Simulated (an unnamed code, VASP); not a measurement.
C in VASP and in the unnamed code

```
C
1.0
     2.45821    0.00000    0.00000
    -1.22910    2.12887    0.00000
     0.00000    0.00000    4.09452
C
4
Direct
  0.33333 0.66667 0.99983
  0.66667 0.33333 0.49983
  0.33333 0.66667 0.37417
  0.66667 0.33333 0.87417
```

Change from the starting cell: strained cell.

Alike in both runs: task relaxation of the atoms; functional LDA; k mesh 9 × 9 × 6; occupations gaussian, width 0.02 eV; no spin polarisation.

```csv
,VASP,unnamed code
version,VASP 6.6.1,unnamed code
potentials or method,"VASP PAW LDA potentials, release 64 (C)","scalar-relativistic, plane waves, PAW"
plane-wave cutoff (eV),520,420
valence electrons in the cell,16,16
```

|  | VASP | unnamed code | unnamed code less VASP |
| --- | --- | --- | --- |
| gap on the k mesh at the Fermi level, each at its own relaxed structure (eV) | 2.88 | 2.91 | +0.027 |

The unnamed code warns that its potentials were made for another functional, while VASP's fit it. LDA's correlation is that of Perdew and Zunger in VASP and of Perdew and Wang (1992) in the unnamed code. The unnamed code's warnings: stress scf threshold loose.

Time and hardware:

- unnamed code: 1 s of wall time on 4 threads of an Arm Neoverse V1, started by `dft run input.yaml --threads 4 --pin off --max-ram 10240MiB --backend cpu --events-out ev --progress --plain --runs-dir out`.

Each time is that of a single run on a host shared with other jobs, which can slow it. The unnamed code's time covers its whole relaxation, of 4 steps. The unnamed code was a development build. These times show the scale of the cost.
